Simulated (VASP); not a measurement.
ZrTa2N4, 7 atoms in the cell. The structure is tetragonal, space group I422 (No. 97). The conventional cell has a = 5.749 Å, b = 5.749 Å, c = 5.605 Å, α = 90.00°, β = 90.00°, γ = 90.00°. Within 3.4 Å of Zr (site symmetry 422) lie 8 N at 2.54 Å and 4 Ta at 2.87 Å. Within 3.0 Å of Ta (site symmetry 222) lie 8 N at 2.01 to 2.97 Å and 2 Ta at 2.80 Å and 2 Zr at 2.87 Å. N (site symmetry 2) has 2 Ta at 2.01 Å and 2 Zr at 2.54 Å within 2.7 Å. The cell was generated, and may not be a known phase.

```yaml
Program: VASP 6.6.1
Task: single point
Functional: PBE
Potentials_or_basis: VASP PAW PBE potentials, release 64 (Zr_sv, Ta_pv, N)
Cutoff: 600 eV
k_mesh: 3 × 3 × 3
Occupations: gaussian, width 0.15 eV
Spin: no spin polarisation
Dipole_correction: no
Further_INCAR_settings: ALGO = Normal; EDIFF = 1e-06; NBANDS = 36
```

Potentials or basis: VASP PAW PBE potentials, release 64 (Zr_sv, Ta_pv, N).

The run is started by

```bash
$ cat potpaw_PBE.64/Zr_sv/POTCAR potpaw_PBE.64/Ta_pv/POTCAR potpaw_PBE.64/N/POTCAR > POTCAR
$ mpirun -np 1 vasp_std > vasp.out
```

Hardware: 1 thread of Intel Xeon 8481C, with other jobs on the host.

Task: How long does it take, and how much memory?

Result: Run time: 49 s on 1 thread of Intel Xeon 8481C, with other jobs on the host, peak memory 0.25 GiB. Counts: scf iterations 15, k points 6.
